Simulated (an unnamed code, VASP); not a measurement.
# AlGa2N2: VASP beside the unnamed code

```
CELL_PARAMETERS angstrom
-1.95109 1.95109 4.19831
1.95109 -1.95109 4.19831
1.95109 1.95109 -4.19831
ATOMIC_POSITIONS crystal
Al 0.00000 0.00000 0.00000
Ga 0.34214 0.34214 0.00000
Ga 0.65786 0.65786 0.00000
N 0.75000 0.25000 0.50000
N 0.25000 0.75000 0.50000
```

Change from the starting cell: species swapped into the Dy2SbO2 type (I4/mmm, No. 139).

Alike in both runs: task single point; functional PBE; k mesh 6 × 6 × 6; occupations gaussian, width 0.1 eV; collinear spin.

```csv
,VASP,unnamed code
version,VASP 6.6.1,unnamed code
potentials or method,"VASP PAW PBE potentials, release 64 (Al, Ga_d, N)","scalar-relativistic, plane waves, PAW"
plane-wave cutoff (eV),520,420
valence electrons in the cell,39,39
```

|  | VASP | unnamed code | unnamed code less VASP |
| --- | --- | --- | --- |
| gap on the k mesh at the Fermi level (eV) | none | none | - |
| pressure (GPa) | 0.3 | 0.0 | -0.27 |
| traceless stress, the component that is largest in VASP (GPa) | -0.43 | -0.25 | +0.175 |
| rms of the force components (eV/Å) | 0.034 | 0.022 | -0.0114 |
| net moment per atom (μB) | 0.00 | 0.00 | 0.000 |

Atom by atom the forces differ by 0.011 eV/Å (rms over components). A gap of «none» marks a metal or a gap that the smearing closes. With one functional, cell and mesh, what is left measures potentials, basis and numerics. The unnamed code's warnings: seeded moment not kept.

The k mesh is coarse, so the values compare programs but aren't converged.

How long it took:

|  | VASP | unnamed code |
| --- | --- | --- |
| wall time | not given | 27 s |
| run on | 1 core | 1 thread |
| processor | Intel Xeon 8259CL | Intel Xeon at 2.5 GHz (Skylake/Cascade Lake) |
| launch command | `mpirun -np 1 vasp_std > vasp.out` | `dft run input.yaml --threads 1 --pin off --max-ram 2560MiB --backend cpu --events-out ev --progress --plain --runs-dir out` |

Each time is that of a single run on a host shared with other jobs, which can slow it. A time includes anything else that the run computed. The unnamed code was a development build.
